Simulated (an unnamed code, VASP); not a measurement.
WC: VASP beside the unnamed code

```
W C
1.0
     2.92095    0.00000    0.00000
    -1.46048    2.52962    0.00000
     0.00000    0.00000    2.84662
W C
1 1
Direct
  0.00000 0.00000 0.00000
  0.66667 0.33333 0.50000
```

Alike in both runs: task single point; functional PBE; k mesh 14 × 14 × 12; occupations gaussian, width 0.025 eV; non-collinear spin, spin-orbit coupling.

|  | VASP | unnamed code |
| --- | --- | --- |
| version | VASP 6.6.1 | unnamed code |
| potentials or method | VASP PAW PBE potentials, release 64 (W_sv, C) | plane waves, PAW |
| plane-wave cutoff (eV) | 520 | 420 |
| valence electrons in the cell | 18 | 18 |

|  | VASP | unnamed code | unnamed code less VASP |
| --- | --- | --- | --- |
| pressure (GPa) | 2.1 | 0.0 | -2.08 |
| traceless stress, the component that is largest in VASP (GPa) | 0.06 | -0.02 | -0.082 |

Time and hardware:

- unnamed code: 5 s of wall time on 4 threads of an Arm Neoverse V1, started by `dft run input.yaml --threads 4 --pin off --max-ram 7168MiB --backend cpu --events-out ev --progress --plain --runs-dir out`.

Each run was timed once on a shared host, so it is rough. A time includes anything else that the run computed. The unnamed code was a development build.
